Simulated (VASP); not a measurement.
# La8Ga8O25 (a cell with a defect) in VASP: single point with PBEsol

Aim: the single point of La8Ga8O25 (a cell with a defect) with PBEsol.

Program: VASP 6.6.1. These are calculated values, not measurements. Logs are shortened: lines on timing, memory, paths and dates and some standing lists are left out, and cuts for length are marked.

### 1 The cell of the first run

The cell holds a defect, 41 atoms: a = 7.729 Å, b = 7.729 Å, c = 7.729 Å, α = 90.00°, β = 90.00°, γ = 90.00°.

### 2 Single point, PBEsol

INCAR reads:

```
ALGO     = Normal         # electronic algorithm
EDIFF    = 1E-6           # SCF threshold, eV
ENCUT    = 520            # plane-wave cutoff, eV
GGA      = PS             # functional
GGA_COMPAT= F            
ISIF     = 2              # what is computed and relaxed
ISMEAR   = -1             # smearing method
ISYM     = -1           
LASPH    = T              # aspherical terms in the spheres
LCHARG   = T              # write CHGCAR
LELF     = T              # ELF
LMAXMIX  = 6              # l up to which the mixer works
LREAL    = Auto         
LVHAR    = T            
LWAVE    = F              # write WAVECAR
NBANDS   = 197            # bands
NELM     = 200            # most SCF steps
PREC     = Accurate       # precision mode
SIGMA    = 0.05           # smearing width, eV
```

KPOINTS reads:

```
explicit points
1
Reciprocal
  0.25000000   0.25000000   0.25000000 1
```

POSCAR reads:

```
La8Ga8O25
1.0
    7.7293080000      0.0000000000      0.0000000000
    0.0000000000      7.7293080000      0.0000000000
    0.0000000000      0.0000000000      7.7293080000
La O Ga
8 25 8
Direct
    0.9784640000      0.0001880000      0.9789160000
    0.9734170000      0.9844930000      0.4689820000
    0.0057360000      0.5081070000      0.9988700000
    0.9937070000      0.5005150000      0.5049100000
    0.4929320000      0.9976030000      0.9766360000
    0.4968630000      0.9851980000      0.4839180000
    0.5079330000      0.5041040000      0.9952300000
    0.5043070000      0.4934140000      0.4890390000
    0.3137020000      0.2319920000      0.4455390000
    0.2629960000      0.3101580000      0.9889760000
    0.1526160000      0.2245480000      0.5368580000
    0.2672170000      0.7032230000      0.9881750000
    0.2239490000      0.7976060000      0.4881980000
    0.7271180000      0.2103610000      0.9873550000
    0.7602110000      0.2785910000      0.4887710000
    0.7224290000      0.7782970000      0.9869180000
    0.7635700000      0.7225250000      0.4868400000
    0.9979020000      0.2047930000      0.2207460000
    0.9866780000      0.2910650000      0.7815800000
    0.9939000000      0.7900030000      0.2136260000
    0.9937580000      0.7149180000      0.7580290000
    0.5051520000      0.2981920000      0.2318690000
    0.4903330000      0.2068140000      0.7280240000
    0.4948020000      0.7098580000      0.2607920000
    0.4939000000      0.7848790000      0.7186120000
    0.2856270000      0.9983030000      0.1968910000
    0.2183050000      0.9988440000      0.7944800000
    0.1972840000      0.5016710000      0.2749650000
    0.2740740000      0.5001840000      0.6910840000
    0.7129860000      0.9971860000      0.2683120000
    0.7778650000      0.9971400000      0.7082660000
    0.7846630000      0.5009000000      0.2089200000
    0.7034360000      0.4995740000      0.7572740000
    0.2431840000      0.2515200000      0.7596520000
    0.2445820000      0.7492790000      0.2373120000
    0.2447520000      0.7494950000      0.7387750000
    0.7478280000      0.2502560000      0.2350620000
    0.7428050000      0.2487580000      0.7400960000
    0.7438180000      0.7463980000      0.2354670000
    0.7431740000      0.7471790000      0.7378840000
    0.2456200000      0.2496900000      0.2167510000
```

Potentials or basis: VASP PAW PBE potentials, release 64 (La, O, Ga_d).

Launch:

```bash
$ cat potpaw_PBE.64/La/POTCAR potpaw_PBE.64/O/POTCAR potpaw_PBE.64/Ga_d/POTCAR > POTCAR
$ mpirun -np 1 vasp_std > vasp.out
```

OUTCAR:

```text
EDIFF = 1E-6
   ENCUT = 520
   GGA = PS
   ISIF = 2
   ISMEAR = -1
   ISYM = -1
   LASPH = T
   LREAL = Auto
   NELM = 200
   PREC = Accurate

 ion  position               nearest neighbor table
   1  0.978  0.000  0.979-  27 2.34  20 2.44  18 2.45  14 2.53  31 2.60  16 2.62  19 2.72  21 2.79
                            38 3.23  40 3.26  34 3.29  37 3.29
   2  0.973  0.984  0.469-  11 2.37  31 2.39  13 2.42  20 2.49  30 2.54  18 2.57  17 2.60  15 2.81
                            39 3.13  37 3.24  40 3.29  35 3.30
   3  0.006  0.508  0.999-  32 2.36  19 2.38  21 2.46  10 2.51  12 2.52  28 2.60  20 2.74  41 3.20
                            35 3.21  34 3.27  39 3.29
   4  0.994  0.501  0.505-  28 2.37  11 2.47  17 2.48  15 2.49  21 2.56  29 2.60  19 2.68  32 2.80
                            40 3.26  36 3.28  38 3.29
   5  0.493  0.998  0.977-  26 2.34  14 2.45  16 2.45  23 2.51  27 2.55  25 2.58  30 2.82  34 3.22
                            36 3.28  38 3.29  40 3.30  41 3.30
   6  0.497  0.985  0.484-  30 2.36  25 2.39   9 2.39  23 2.55  13 2.56  24 2.74  26 2.76  31 2.78
                            39 3.28  35 3.28  40 3.30
   7  0.508  0.504  0.995-  33 2.38  12 2.42  10 2.42  22 2.42  24 2.60  16 2.69  32 2.70  39 3.21
                            37 3.27  40 3.29
   8  0.504  0.493  0.489-  29 2.37  24 2.43  22 2.50   9 2.52  15 2.58  33 2.58  17 2.67  38 3.28
[... 32 lines left out ...]
  37  0.748  0.250  0.235-  22 1.91  14 1.95  18 1.97  32 1.97  15 1.98  30 1.99   2 3.24   7 3.27
                             1 3.29
  38  0.743  0.249  0.740-  14 1.94  19 1.94  15 1.96  33 1.97  31 1.98  23 1.98   1 3.23   8 3.28
                             5 3.29   4 3.29
  39  0.744  0.746  0.235-  32 1.93  16 1.94  24 1.96  17 1.96  20 1.97  30 1.97   2 3.13   7 3.21
                             6 3.28   3 3.29
  40  0.743  0.747  0.738-  33 1.94  16 1.95  25 1.95  17 1.96  21 1.96  31 1.96   1 3.26   4 3.26
                             7 3.29   2 3.29   6 3.30   5 3.30
  41  0.246  0.250  0.217-  10 1.83   9 1.85  18 1.95  26 1.97  28 2.03  22 2.04   3 3.20   5 3.30

IMPORTANT INFORMATION: All symmetrisations will be switched off!
NOSYMM: (Re-)initialisation of all symmetry stuff for point group C_1.

----------------------------------------------------------------------------------------

                                     Primitive cell

  volume of cell :     461.7659

  direct lattice vectors                    reciprocal lattice vectors
     7.729308000  0.000000000  0.000000000     0.129377688  0.000000000  0.000000000
     0.000000000  7.729308000  0.000000000     0.000000000  0.129377688  0.000000000
     0.000000000  0.000000000  7.729308000     0.000000000  0.000000000  0.129377688

  length of vectors
     7.729308000  7.729308000  7.729308000     0.129377688  0.129377688  0.129377688

  position of ions in fractional coordinates (direct lattice)
     0.978464000  0.000188000  0.978916000
[... 127 lines left out ...]
   EMIN   =  10.00;   EMAX   =-10.00  energy-range for DOS
   EFERMI =   0.00;   METHOD = LEGACY
   ISMEAR =    -1;   SIGMA  =   0.05  broadening in eV -4-tet -1-fermi 0-gaus
   EFERMI_NEDOS =   21; number of points for ismear=-14 and -15
   IALGO  =     38    algorithm
   IMIX   =      4    mixing-type and parameters
     AMIX     =   0.40;   BMIX     =  1.00
     AMIX_MAG =   1.60;   BMIX_MAG =  1.00
  volume/ion in A,a.u.               =      11.26        76.00
  Fermi-wavevector in a.u.,A,eV,Ry     =   1.481186  2.799036 29.849983  2.193912
  Thomas-Fermi vector in A             =   2.595127
   LORBIT       =      0    0 simple, 1 ext, 2 COOP (PROOUT), +10 PAW based schemes
   GGA     = PS    functional components
   LHFCALC =     F    Hartree Fock is set to
   AEXX    =    0.0000 exact exchange contribution
   IVDW    =     0    specifies the selected vdW correction
   LEPSILON=     F    determine dielectric tensor
   LRPA    =     F    only Hartree local field effects (RPA)
 non-spin polarized calculation
  energy-cutoff  :      520.00
  volume of cell :      461.77
 maximum number of plane-waves:     12452
 NGX is ok and might be reduce to    60

 number of electron     341.9999994 magnetization

 Free energy of the ion-electron system (eV)
  ---------------------------------------------------
  ext. energy  EPLUGINS =         0.00000000
  ---------------------------------------------------
  free energy    TOTEN  =      -308.48045685 eV

  energy without entropy =     -308.48045685  energy(sigma->0) =     -308.48045685

 E-fermi :   8.2337     XC(G=0): -12.2468

 val. band max:        6.9507686418   @ k =   0.2500   0.2500   0.2500
 cond. band min:      11.3898486811   @ k =   0.2500   0.2500   0.2500
 fundamental gap:      4.4390800392
 Fermi energy:         8.2336711164

 k-point     1 :       0.2500    0.2500    0.2500
  band No.  band energies     occupation
      1     -22.9017      2.00000
      2     -22.8294      2.00000
      3     -22.7951      2.00000
      4     -22.7799      2.00000
      5     -22.7433      2.00000
      6     -22.7164      2.00000
[... 175 lines left out ...]
    182      12.0561      0.00000
    183      12.0710      0.00000
 [bands above 183 left out]

------------------------ aborting loop because EDIFF is reached ----------------------------------------

  FORCE on cell =-STRESS in cart. coord.  units (eV):
  Direction    XX          YY          ZZ          XY          YZ          ZX
  --------------------------------------------------------------------------------------
  -------------------------------------------------------------------------------------
  Total       22.7193002     17.9467993     29.6565595     -1.4346227     -1.6350314     -8.2940889
  in kB       78.8285780     62.2695529    102.8986101     -4.9776740     -5.6730268    -28.7777891
  external PRESSURE =      81.3322470 kB  Pullay stress =       0.0000000 kB

 VOLUME and BASIS-vectors are now :
 -----------------------------------------------------------------------------
  energy-cutoff  :      520.00
  volume of cell :      461.77
      direct lattice vectors                 reciprocal lattice vectors
     7.729308000  0.000000000  0.000000000     0.129377688  0.000000000  0.000000000
     0.000000000  7.729308000  0.000000000     0.000000000  0.129377688  0.000000000
     0.000000000  0.000000000  7.729308000     0.000000000  0.000000000  0.129377688

 POSITION                                       TOTAL-FORCE (eV/Angst)
 -----------------------------------------------------------------------------------
      7.56285      0.00145      7.56634        -0.001972     -0.001040     -0.003742
      7.52384      7.60945      3.62491         0.002026      0.010962      0.004161
      0.04434      3.92732      7.72057         0.005490     -0.003420     -0.001124
      7.68067      3.86863      3.90260         0.001454     -0.007576     -0.002627
      3.81002      7.71078      7.54872         0.000659     -0.001612      0.001115
      3.84041      7.61490      3.74035        -0.001383      0.012648     -0.005084
[... 33 lines left out ...]
      5.74422      5.77518      5.70333        -0.001002     -0.002524     -0.000498
      1.89847      1.92993      1.67534         0.000500      0.003498     -0.021462
 -----------------------------------------------------------------------------------
    total drift:                                0.012146      0.006966     -0.023533

  FREE ENERGIE OF THE ION-ELECTRON SYSTEM (eV)
  ---------------------------------------------------
  free  energy   TOTEN  =      -308.4804568452 eV

  energy  without entropy=     -308.4804568452  energy(sigma->0) =     -308.48045685
```

Wall time 7.1 min (1 thread of Intel Xeon Platinum 8259CL at 2.50GHz (Skylake/Cascade Lake), shared host); peak memory 0.53 GiB.

Results:

```yaml
Free_energy: -308.4805 eV
Pressure: 8.1 GPa
Largest_force: 0.269 eV/Å
Band_gap_on_the_k_mesh: 4.44 eV
```

Forces on the atoms (eV/Å):
```
La  -0.002 -0.001 -0.004
La   0.002  0.011  0.004
La   0.005 -0.003 -0.001
La   0.001 -0.008 -0.003
La   0.001 -0.002  0.001
La  -0.001  0.013 -0.005
La  -0.009 -0.004  0.001
La  -0.008 -0.007 -0.004
O    0.242  0.008 -0.118
O    0.005  0.018  0.000
O   -0.234 -0.021  0.111
O    0.006 -0.017  0.002
O   -0.007  0.018  0.000
O   -0.002 -0.015 -0.008
O    0.006  0.009 -0.002
O   -0.011  0.015 -0.004
O    0.010 -0.007 -0.004
O   -0.004 -0.015 -0.009
O   -0.007  0.014  0.018
O    0.004  0.014 -0.004
O    0.006 -0.014  0.011
O   -0.002  0.018  0.008
O    0.000 -0.020  0.005
O    0.002 -0.010  0.008
O   -0.001  0.012 -0.007
O    0.015 -0.003 -0.008
O   -0.013 -0.001  0.017
O   -0.013 -0.005  0.012
O    0.010  0.000 -0.018
O   -0.005  0.003  0.012
O    0.011  0.007 -0.008
O    0.012 -0.005 -0.011
O   -0.020 -0.005  0.009
Ga   0.000  0.004  0.021
Ga   0.000  0.000  0.003
Ga   0.000 -0.001 -0.005
Ga   0.000 -0.002  0.008
Ga   0.002  0.002 -0.009
Ga   0.000 -0.002  0.002
Ga  -0.001 -0.003  0.000
Ga   0.001  0.003 -0.021
```

Levels at points of the mesh, in eV from the valence-band top:
```
           k point  band 169  band 170  band 171  band 172  band 173  band 174
(0.25, 0.25, 0.25)     -0.11     -0.09      0.00      4.44      4.71      4.80
```

Caveat: the PAW data sets were made with another functional, which shifts forces and pressure a little; spin-orbit coupling is left out, which moves the levels of the heavy elements.
